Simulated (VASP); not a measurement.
Wanted: the native input for a VASP 6.6.1 run.

| Item | Value |
| --- | --- |
| Task | single point |
| Functional | LDA |
| Potentials or basis | VASP PAW LDA potentials, release 64 (Ba_sv, O_h) |
| Cutoff | 1340 eV |
| k mesh | 8 × 8 × 8 |
| Occupations | fermi-dirac, width 0.02 eV |
| Spin | no spin polarisation |
| Dipole correction | no |
| Further INCAR settings | ALGO = Normal; EDIFF = 1e-06; NBANDS = 15 |

The structure of BaO lies in POSCAR:

```
BaO
1.0
    0.0000000000      2.7170923819      2.7170923819
    2.7170923819      0.0000000000      2.7170923819
    2.7170923819      2.7170923819      0.0000000000
Ba O
1 1
Direct
    0.0000000000      0.0000000000      0.0000000000
    0.5000000000      0.5000000000      0.5000000000
```

One way to write it, as run:

INCAR

```
PREC = Accurate
ENCUT = 1340
EDIFF = 1E-6
ISMEAR = -1
SIGMA = 0.02
LREAL = F
LASPH = T
NELM = 120
ALGO = Normal
ISIF = 2
LWAVE = F
LCHARG = F
GGA = CA
NBANDS = 15
GGA_COMPAT = F
```

KPOINTS

```
Automatic mesh
0
Gamma
  8 8 8
```

Potentials or basis: VASP PAW LDA potentials, release 64 (Ba_sv, O_h).

Command:

```bash
$ cat potpaw_LDA.64/Ba_sv/POTCAR potpaw_LDA.64/O_h/POTCAR > POTCAR
$ mpirun -np 1 vasp_std > vasp.out
```

Results of the run:

```yaml
Pressure: 2.2 GPa
Band_gap_on_the_k_mesh: 1.60 eV
```

Caveat: spin-orbit coupling is left out, which moves the levels of the heavy elements.

Wall time 70 s on 1 thread of Intel(R) Xeon(R) Platinum 8259CL CPU @ 2.50GHz (Skylake/Cascade Lake), with other jobs on the host, peak memory 0.31 GiB.
